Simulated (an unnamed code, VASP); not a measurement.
# One calculation of KSbIr2O6, two programs

Contents of POSCAR:

```
KSbIr2O6
1.0
    0.0000000000      3.9167790400      3.9167790400
    3.9167790400      0.0000000000      3.9167790400
    3.9167790400      3.9167790400      0.0000000000
K Sb O Ir
1 1 6 2
Direct
    0.5000000000      0.5000000000      0.5000000000
    0.0000000000      0.0000000000      0.0000000000
    0.7650000000      0.2350000000      0.2350000000
    0.2350000000      0.7650000000      0.2350000000
    0.2350000000      0.7650000000      0.7650000000
    0.7650000000      0.2350000000      0.7650000000
    0.2350000000      0.2350000000      0.7650000000
    0.7650000000      0.7650000000      0.2350000000
    0.2500000000      0.2500000000      0.2500000000
    0.7500000000      0.7500000000      0.7500000000
```

Contents of INCAR.step1:

```
SYSTEM = KSbIr2O6
PREC     = Accurate       ! precision mode
ENCUT    = 520            ! plane-wave cutoff, eV
ISMEAR   = 0              ! smearing method
SIGMA    = 0.0369         ! smearing width, eV
LREAL    = .FALSE.        ! projectors in reciprocal space
LASPH    = .TRUE.         ! aspherical terms in the spheres
NELM     = 100            ! most SCF steps
NBANDS   = 45             ! bands
GGA      = PE             ! functional
ALGO     = Normal         ! electronic algorithm
EDIFF    = 1E-4           ! SCF threshold, eV
LWAVE    = .TRUE.         ! write WAVECAR
LCHARG   = .FALSE.        ! write CHGCAR
```

File INCAR.step2:

```
SYSTEM = KSbIr2O6
PREC     = Accurate       ! precision mode
ENCUT    = 520            ! plane-wave cutoff, eV
EDIFF    = 1E-6           ! SCF threshold, eV
ISMEAR   = 0              ! smearing method
SIGMA    = 0.0369         ! smearing width, eV
LREAL    = .FALSE.        ! projectors in reciprocal space
LASPH    = .TRUE.         ! aspherical terms in the spheres
NELM     = 100            ! most SCF steps
ALGO     = Normal         ! electronic algorithm
ISIF     = 2              ! what is computed and relaxed
LWAVE    = .FALSE.        ! write WAVECAR
LCHARG   = .FALSE.        ! write CHGCAR
METAGGA  = R2SCAN         ! meta-GGA
LMIXTAU  = .TRUE.       
NBANDS   = 45             ! bands
ISTART   = 1
```

Contents of KPOINTS:

```
regular mesh
0
G
  8 8 8
  0 0 0
```

Input for the unnamed code:

```yaml
crystal:
  lattice:
    - [0.0, 3.91677904, 3.91677904]
    - [3.91677904, 0.0, 3.91677904]
    - [3.91677904, 3.91677904, 0.0]
  atoms:
    - { symbol: K, position: [0.5, 0.5, 0.5] }
    - { symbol: Sb, position: [0.0, 0.0, 0.0] }
    - { symbol: O, position: [0.765, 0.235, 0.235] }
    - { symbol: O, position: [0.235, 0.765, 0.235] }
    - { symbol: O, position: [0.235, 0.765, 0.765] }
    - { symbol: O, position: [0.765, 0.235, 0.765] }
    - { symbol: O, position: [0.235, 0.235, 0.765] }
    - { symbol: O, position: [0.765, 0.765, 0.235] }
    - { symbol: Ir, position: [0.25, 0.25, 0.25] }
    - { symbol: Ir, position: [0.75, 0.75, 0.75] }
  symmetry: { tolerance: 0.0003 }
kpoints:
  mp_grid: { grid: [8, 8, 8], shift: [0, 0, 0] }
  band_path:
    path:
      - [0.0, 0.0, 0.0]
      - [0.5, 0.0, 0.5]
      - [0.625, 0.25, 0.625]
      - [0.375, 0.375, 0.75]
      - [0.0, 0.0, 0.0]
      - [0.5, 0.5, 0.5]
      - [0.5, 0.25, 0.75]
      - [0.5, 0.0, 0.5]
    npoints: 8
magnetization:
  spin_polarized: false
scf:
  occupations: { method: gaussian, width: 0.0369 }
  lower_state_search: "off"
  max_iter: 200
hamiltonian:
  pseudopotentials: { kind: paw }
  xc: r2scan
basis:
  ecutwfc: 500
  fft_grid_basis: typed
output:
  forces: true
  stress: true
  eigenvalues: true
  bader: true
  populations: true
  elf: true
  write_potential: true
  volumetric_format: npy
  dos:
    e_range: [-12, 8]
    de: 0.05
    projected: { site_lists: { Ir: [Ir], K: [K], O: [O], Sb: [Sb] } }
checkpoint:
  read: saved_state
```

Alike in both runs: task single point; functional r2SCAN; k mesh 8 × 8 × 8; occupations gaussian, width 0.0369 eV; no spin polarisation.

```csv
,VASP,unnamed code
version,VASP 6.6.1,unnamed code
potentials or method,"VASP PAW PBE potentials, release 64 (K_sv, Sb, O, Ir), cutoff 520 eV",PAW plane waves
valence electrons in the cell,68,94
```

The unnamed code gave:

```
rms of the force components (eV/Å) : 0.349
```

Estimate VASP's values.

rms of the force components (eV/Å): 0.408.

VASP's potentials were made for PBE, not for r2SCAN. Atom by atom the forces differ by 0.059 eV/Å (rms over components). VASP's potentials hold 68 valence electrons a cell and the unnamed code's 94, so a difference there can come from the potentials and not from the codes.

Spin-orbit coupling is off throughout.
